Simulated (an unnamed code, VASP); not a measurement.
Mg3B: VASP beside the unnamed code

```
Mg B
1.0
     2.99629    0.00000    0.00000
     0.00000    2.99629    0.00000
     0.00000    0.00000    9.32492
Mg B
3 1
Direct
  0.50000 0.50000 0.74319
  0.50000 0.50000 0.25681
  0.00000 0.00000 0.00000
  0.50000 0.50000 0.50000
```

Alike in both runs: task relaxation of cell and atoms; functional PBE; k mesh 16 × 16 × 6; occupations gaussian, width 0.1 eV; no spin polarisation.

```csv
,VASP,unnamed code
version,VASP 6.6.1,unnamed code
potentials or method,"VASP PAW PBE potentials, release 64 (Mg, B)","scalar-relativistic, plane waves, PAW"
plane-wave cutoff (eV),600,420
valence electrons in the cell,9,33
```

|  | VASP | unnamed code | unnamed code less VASP |
| --- | --- | --- | --- |
| gap on the k mesh at the Fermi level, each at its own relaxed structure (eV) | none | none | - |
| relaxed volume (Å³/atom) | 20.98 | 21.03 | +0.052 |
| relaxed length of the cell vector where the two differ most in proportion (Å) | 3.010 | 3.013 | +0.0029 |

A gap of «none» marks a metal or a gap that the smearing closes. VASP's potentials hold 9 valence electrons a cell and the unnamed code's 33, so a difference there can come from the potentials and not from the codes.

How long it took:

- unnamed code: 46 s of wall time on 1 thread of an Intel Xeon at 2.7 GHz, started by `dft run input.yaml --threads 1 --pin off --max-ram 2560MiB --backend cpu --events-out ev --progress --plain --runs-dir out`.

Each time is that of a single run on a host shared with other jobs, which can slow it. The unnamed code's time covers its whole relaxation, of 4 steps. The unnamed code was a development build. These times show the scale of the cost.
